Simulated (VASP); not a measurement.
**Na: single point with LDA**

The system is Na.

```
Na
1.0
     0.00000   -3.62051    0.00000
    -3.62051    0.00000    0.00000
     0.00000    0.00000   -5.08416
Na
2
Direct
  0.50000 0.50000 0.53987
  0.00000 0.00000 0.96013
```

This cell differs from its parent crystal: atoms displaced along a vibrational mode.

```json
{"Program": "VASP 6.6.1", "Task": "single point", "Functional": "LDA", "Potentials or basis": "VASP PAW LDA potentials, release 64 (Na_pv)", "Cutoff": "520 eV", "k mesh": "12 × 12 × 10", "Occupations": "gaussian, width 0.15 eV", "Spin": "no spin polarisation", "Dipole correction": "no", "Further INCAR settings": "ALGO = Fast; EDIFF = 1e-07; NBANDS = 14"}
```

```
Pressure               : 0.4 GPa
Largest force          : 0.340 eV/Å
Band gap on the k mesh : zero (bands 7 and 8 overlap by 4.62 eV)
```

Forces in eV/Å, atoms in the order of the input:
```
Na   0.000  0.000  0.340
Na   0.000  0.000 -0.340
```

Stress tensor (GPa, compression positive):
```
0.47 0.00 0.00
0.00 0.47 0.00
0.00 0.00 0.19
```

Levels at points of the mesh, in eV from the Fermi level:
```
           k point  band 3  band 4  band 5  band 6  band 7  band 8  band 9  band 10  band 11  band 12
(0.00, 0.00, 0.00)  -24.91  -24.88  -24.88  -24.88   -3.52    2.00    2.45     6.47     7.53     7.53
(0.50, 0.00, 0.00)  -24.89  -24.89  -24.89  -24.89   -0.64   -0.64    4.55     4.55     5.41     5.41
(0.50, 0.50, 0.00)  -24.90  -24.90  -24.90  -24.90    1.83    1.83    2.43     2.43     6.69     6.69
(0.00, 0.00, 0.50)  -24.91  -24.90  -24.88  -24.88   -2.26   -1.78    7.46     8.25     8.48     8.48
(0.50, 0.00, 0.50)  -24.89  -24.89  -24.89  -24.89    0.50    0.50    1.12     1.12    10.52    10.52
(0.50, 0.50, 0.50)  -24.90  -24.90  -24.90  -24.90    2.84    2.84    3.24     3.24     3.45     3.45
```

It took 75 s on 1 thread of Intel(R) Xeon(R) 6975P-C (Granite Rapids) (shared host), peak memory 0.23 GiB.

Caveat: the cell differs from its parent crystal (atoms displaced along a vibrational mode).
